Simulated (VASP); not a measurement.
# TiB (I-4m2) in VASP: a series of runs, part 2 of 2

VASP 6.6.1.

## (3) Single point, LDA (strain -0.0450 x Voigt [0, 0, 1, 0, 0, 0])

The input, INCAR:

```
SYSTEM = TiB
PREC = Accurate
ENCUT = 520
EDIFF = 1E-6
ISMEAR = 0
SIGMA = 0.15
LREAL = .False.
LASPH = .True.
NELM = 100
ALGO = Normal
ISIF = 2
LWAVE = .False.
LCHARG = .True.
LELF = .True.
LVHAR = .True.
NBANDS = 14
```

The input, KPOINTS:

```
Automatic mesh
0
Gamma
  20 20 20
  0 0 0
```

The input, POSCAR:

```
TiB
1.0
    0.0000000000      2.1010000000      2.0064550000
    2.1010000000      0.0000000000      2.0064550000
    2.1010000000      2.1010000000      0.0000000000
Ti B
1 1
Direct
    0.7500000000      0.7500000000      0.7500000000
    0.0000000000      0.0000000000      0.0000000000
```

Potentials or basis: VASP PAW LDA potentials, release 64 (Ti_sv, B).

The run is started by

```console
$ cat potpaw_LDA.64/Ti_sv/POTCAR potpaw_LDA.64/B/POTCAR > POTCAR
$ mpirun -np 1 vasp_std > vasp.out
```

OUTCAR:

```text
SYSTEM = TiB
   PREC = Accurate
   ENCUT = 520
   EDIFF = 1E-6
   ISMEAR = 0
   LREAL = .False.
   LASPH = .True.
   NELM = 100
   ISIF = 2

 ion  position               nearest neighbor table
   1  0.750  0.750  0.750-   2 1.79   2 1.79   2 1.79   2 1.79
   2  0.000  0.000  0.000-   1 1.79   1 1.79   1 1.79   1 1.79

  LATTYP: Found a body centered tetragonal cell.
 ALAT       =     2.9712626945
 C/A-ratio  =     1.3505739521

  Lattice vectors:

 A1 = (   0.0000000000,  -2.1010000000,  -2.0064550000)
 A2 = (   0.0000000000,   2.1010000000,  -2.0064550000)
 A3 = (   2.1010000000,   0.0000000000,   2.0064550000)

Analysis of symmetry for initial positions (statically):
=====================================================================
 Subroutine PRICEL returns:
 Original cell was already a primitive cell.

 Routine SETGRP: Setting up the symmetry group for a
 body centered tetragonal supercell.

 Subroutine GETGRP returns: Found  8 space group operations
 (whereof  8 operations were pure point group operations)
 out of a pool of 16 trial point group operations.

The static configuration has the point symmetry D_2d.

Analysis of symmetry for dynamics (positions and initial velocities):
=====================================================================
 Subroutine PRICEL returns:
 Original cell was already a primitive cell.

 Routine SETGRP: Setting up the symmetry group for a
 body centered tetragonal supercell.

 Subroutine GETGRP returns: Found  8 space group operations
 (whereof  8 operations were pure point group operations)
 out of a pool of 16 trial point group operations.

The dynamic configuration has the point symmetry D_2d.

 Subroutine INISYM returns: Found  8 space group operations
 (whereof  8 operations are pure point group operations),
 and found     1 'primitive' translations

----------------------------------------------------------------------------------------

                                     Primitive cell

  volume of cell :      17.7138

  direct lattice vectors                    reciprocal lattice vectors
     0.000000000  2.101000000  2.006455000    -0.237981913  0.237981913  0.249195721
     2.101000000  0.000000000  2.006455000     0.237981913 -0.237981913  0.249195721
     2.101000000  2.101000000  0.000000000     0.237981913  0.237981913 -0.249195721

  length of vectors
     2.905178595  2.905178595  2.971262695     0.418771166  0.418771166  0.418771166

  position of ions in fractional coordinates (direct lattice)
     0.750000000  0.750000000  0.750000000
     0.000000000  0.000000000  0.000000000

  ion indices of the primitive-cell ions
   primitive index   ion index
                 1           1
                 2           2

----------------------------------------------------------------------------------------

 KPOINTS: Automatic mesh

Automatic generation of k-mesh.
 Grid dimensions read from file:
 generate k-points for:   20   20   20

 Generating k-lattice:

  Cartesian coordinates                     Fractional coordinates (reciprocal lattice)
    -0.011899096  0.011899096  0.012459786     0.050000000  0.000000000  0.000000000
     0.011899096 -0.011899096  0.012459786     0.000000000  0.050000000  0.000000000
     0.011899096  0.011899096 -0.012459786    -0.000000000 -0.000000000  0.050000000

  Length of vectors
     0.020938558  0.020938558  0.020938558

  Shift w.r.t. Gamma in fractional coordinates (k-lattice)
     0.000000000  0.000000000  0.000000000
[... 38 lines left out ...]
   ions per type =               1   1
   NGX,Y,Z   is equivalent  to a cutoff of  13.73, 13.73, 13.43 a.u.
   NGXF,Y,Z  is equivalent  to a cutoff of  27.47, 27.47, 26.86 a.u.
 SYSTEM =  TiB
   PREC   = accura    normal or accurate (medium, high low for compatibility)
   ISTART =      0    job   : 0-new  1-cont  2-samecut
   ICHARG =      2    charge: 1-file 2-atom 10-const
   ISPIN  =      1    spin polarized calculation?
   LNONCOLLINEAR =      F non collinear calculations
   LSORBIT =      F    spin-orbit coupling
   LASPH  =      T    aspherical Exc in radial PAW
   ENCUT  =  520.0 eV  38.22 Ry    6.18 a.u.   5.40  5.40  5.52*2*pi/ulx,y,z
   NELM   =    100;   NELMIN=  2; NELMDL= -5     # of ELM steps
   EDIFF  = 0.1E-05   stopping-criterion for ELM
   LREAL  =      F    real-space projection
   EDIFFG = 0.1E-04   stopping-criterion for IOM
   NSW    =      0    number of steps for IOM
   IBRION =     -1    ionic relax: 0-MD 1-quasi-New 2-CG
   NFREE  =      0    steps in history (QN), initial steepest desc. (CG)
   ISIF   =      2    stress and relaxation
   ISYM   =      2    0-nonsym 1-usesym 2-fastsym
   POTIM  = 0.5000    time-step for ionic-motion
   TEBEG  =    0.0;   TEEND  =   0.0 temperature during run
   PSTRESS=    0.0 pullay stress
   NELECT =      15.0000    total number of electrons
   NUPDOWN=      -1.0000    fix difference up-down
   EMIN   =  10.00;   EMAX   =-10.00  energy-range for DOS
   EFERMI =   0.00;   METHOD = LEGACY
   ISMEAR =     0;   SIGMA  =   0.15  broadening in eV -4-tet -1-fermi 0-gaus
   EFERMI_NEDOS =   21; number of points for ismear=-14 and -15
   IALGO  =     38    algorithm
   IMIX   =      4    mixing-type and parameters
     AMIX     =   0.40;   BMIX     =  1.00
     AMIX_MAG =   1.60;   BMIX_MAG =  1.00
  volume/ion in A,a.u.               =       8.86        59.77
  Fermi-wavevector in a.u.,A,eV,Ry     =   1.548822  2.926849 32.638315  2.398848
  Thomas-Fermi vector in A             =   2.653717
   LORBIT       =      0    0 simple, 1 ext, 2 COOP (PROOUT), +10 PAW based schemes
   GGA     = CA    functional components
   LHFCALC =     F    Hartree Fock is set to
   AEXX    =    0.0000 exact exchange contribution
   IVDW    =     0    specifies the selected vdW correction
   LEPSILON=     F    determine dielectric tensor
   LRPA    =     F    only Hartree local field effects (RPA)
 non-spin polarized calculation
 Gauss-broadening in eV      SIGMA  =   0.15
  energy-cutoff  :      520.00
  volume of cell :       17.71
 maximum number of plane-waves:       507
 NGX is ok and might be reduce to    24

 number of electron      14.9999997 magnetization

 Free energy of the ion-electron system (eV)
  ---------------------------------------------------
  ext. energy  EPLUGINS =         0.00000000
  ---------------------------------------------------
  free energy    TOTEN  =       -11.43217584 eV

  energy without entropy =      -11.42368481  energy(sigma->0) =      -11.42793032

 E-fermi :   9.7493     XC(G=0): -13.2375

 val. band max:        9.7441456506   @ k =  -0.2000   0.4500   0.3500
 cond. band min:       9.7540902711   @ k =   0.5000   0.0500   0.2500
 fundamental gap:      0.0099446205
 Fermi energy:         9.7493349192

 k-point     1 :       0.0000    0.0000    0.0000
  band No.  band energies     occupation
      1     -44.3989      2.00000
      2     -20.8379      2.00000
      3     -20.8379      2.00000
      4     -20.7901      2.00000
      5       0.7877      2.00000
      6       7.6275      2.00000
      7       7.6275      2.00000
      8       7.7858      2.00000
      9      12.7614      0.00000
     10      13.3009      0.00000
     11      22.5853      0.00000
     12      22.6107      0.00000
     13      22.6107      0.00000
     14      23.3290      0.00000
[... 377 lines left out ...]
      1     -44.2752      2.00000
      2     -21.5942      2.00000
      3     -20.9689      2.00000
      4     -20.9257      2.00000
      5       3.6843      2.00000
      6       7.2060      2.00000
      7       8.2440      2.00000
      8       8.5791      2.00000
      9      13.1340      0.00000
     10      13.6333      0.00000
     11      17.2183      0.00000
     12      20.8334      0.00000
     13      21.4475      0.00000
     14      23.0749      0.00000

 [... further k-points ...]

------------------------ aborting loop because EDIFF is reached ----------------------------------------

  FORCE on cell =-STRESS in cart. coord.  units (eV):
  Direction    XX          YY          ZZ          XY          YZ          ZX
  --------------------------------------------------------------------------------------
  -------------------------------------------------------------------------------------
  Total       14.3342742     14.3342742     12.9992626      0.0000000      0.0000000      0.0000000
  in kB     1296.5067009   1296.5067009   1175.7575473      0.0000000      0.0000000      0.0000000
  external PRESSURE =    1256.2569830 kB  Pullay stress =       0.0000000 kB

 VOLUME and BASIS-vectors are now :
 -----------------------------------------------------------------------------
  energy-cutoff  :      520.00
  volume of cell :       17.71
      direct lattice vectors                 reciprocal lattice vectors
     0.000000000  2.101000000  2.006455000    -0.237981913  0.237981913  0.249195721
     2.101000000  0.000000000  2.006455000     0.237981913 -0.237981913  0.249195721
     2.101000000  2.101000000  0.000000000     0.237981913  0.237981913 -0.249195721

 POSITION                                       TOTAL-FORCE (eV/Angst)
 -----------------------------------------------------------------------------------
      3.15150      3.15150      3.00968         0.000000      0.000000      0.000000
      0.00000      0.00000      0.00000        -0.000000     -0.000000     -0.000000
 -----------------------------------------------------------------------------------
    total drift:                                0.000002      0.000002     -0.000003

  FREE ENERGIE OF THE ION-ELECTRON SYSTEM (eV)
  ---------------------------------------------------
  free  energy   TOTEN  =       -11.4321758368 eV

  energy  without entropy=      -11.4236848110  energy(sigma->0) =      -11.42793032
```

It took 53 s on 1 thread of Intel Xeon 6975P-C (Granite Rapids), shared host; peak memory 0.27 GiB.

What came out:

* Free energy: -11.4322 eV
* Pressure: 125.6 GPa
* Band gap on the k mesh: zero (an odd number of electrons rules out a gap without spin polarisation)

Stress tensor (GPa, compression positive):
```
129.65   0.00   0.00
  0.00 129.65   0.00
  0.00   0.00 117.58
```

Caveat: the cell differs from its parent crystal (strain -0.0450 x Voigt [0, 0, 1, 0, 0, 0]); the stress differs along the axes, from 118 to 130 GPa; an odd number of electrons without spin polarisation forces a metal; a magnetic or distorted state may lie lower.
